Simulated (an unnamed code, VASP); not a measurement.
Two plane-wave programs on BaF2

```
Ba F
1.0
     0.00000    3.12285    3.12285
     3.12285    0.00000    3.12285
     3.12285    3.12285    0.00000
Ba F
1 2
Direct
  0.00000 0.00000 0.00000
  0.25000 0.25000 0.25000
  0.75000 0.75000 0.75000
```

Alike in both runs: task single point; functional PBE; k mesh 6 × 6 × 6; occupations gaussian, width 0.05 eV; no spin polarisation.

```csv
,VASP,unnamed code
version,VASP 6.6.1,unnamed code
potentials or method,"VASP PAW PBE potentials, release 64 (Ba_sv, F)","scalar-relativistic, plane waves, PAW"
plane-wave cutoff (eV),600,420
valence electrons in the cell,24,24
```

|  | VASP | unnamed code | unnamed code less VASP |
| --- | --- | --- | --- |
| gap on the k mesh at the Fermi level (eV) | 6.68 | 6.75 | +0.071 |
| least direct gap on the mesh (eV) | 6.74 | 6.82 | +0.081 |
| pressure (GPa) | 0.9 | 0.0 | -0.90 |

Neither program's run includes spin-orbit coupling.

Cost of the runs:

|  | VASP | unnamed code |
| --- | --- | --- |
| wall time | not given | 0.66 s |
| run on | 1 core | 1 thread |
| processor | Intel Xeon 8259CL | not recorded |
| launch command | `mpirun -np 1 vasp_std > vasp.out` | `dft run input.yaml --threads 1 --pin off --max-ram 1228MiB --backend cpu --events-out ev --progress --plain --runs-dir out` |

Each time is that of a single run on a shared host, so it is rough. A run may also have computed things that aren't shown. The unnamed code was a development build. These times show the scale of the cost.
